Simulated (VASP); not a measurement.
NiSb:

```
Sb Ni
1.0
     3.92800    0.00000    0.00000
    -1.96400    3.40175    0.00000
     0.00000    0.00000    5.12000
Sb Ni
2 2
Direct
  0.66667 0.33333 0.75000
  0.33333 0.66667 0.25000
  0.00000 0.00000 0.50000
  0.00000 0.00000 0.00000
```

Base run:

| Quantity | Value |
| --- | --- |
| Program | VASP 6.6.1 |
| Functional | PBE |
| Potentials or basis | VASP PAW PBE potentials, release 64 (Sb_d_GW, Ni_sv_GW) |
| Cutoff | 690 eV |
| k mesh | 7 × 7 × 5 |
| Occupations | fermi-dirac, width 0.05 eV |
| Spin | collinear spin, ferromagnetic start |
| Starting moments | [0.0, 0.0, 0.25, 0.25] μB |
| Fixed moment | 0.5 μB |

Its results: pressure 4.1 GPa; site moments Sb +0.05; Ni +0.18 μB.

After a change of settings the same cell gave: pressure 7.5 GPa; site moments Sb +0.22; Ni +0.64 μB. Which change was it?
A. fixed moment from 0.5 μB to 1 μB; moments at the start from [0.0, 0.0, 0.25, 0.25] to [0.0, 0.0, 0.5, 0.5]
B. fixed moment from 0.5 μB to 3 μB; moments at the start from [0.0, 0.0, 0.25, 0.25] to [0.0, 0.0, 1.5, 1.5]
C. fixed moment from 0.5 μB to 2 μB; moments at the start from [0.0, 0.0, 0.25, 0.25] to [0.0, 0.0, 1.0, 1.0]

C.

Caveats: the cell stands under pressure; the total moment is fixed, so each spin has its own Fermi level and the state may be an excited one.

Time and hardware: 4 timed runs behind this (PBE single point; inputs of 4 atoms) took 4.3 to 16 min of wall time each, on one MPI rank of various AMD EPYC and Intel Xeon processors. Launch command: `mpirun -np 1 vasp_std > vasp.out`. The hosts were shared, so the times are rough.
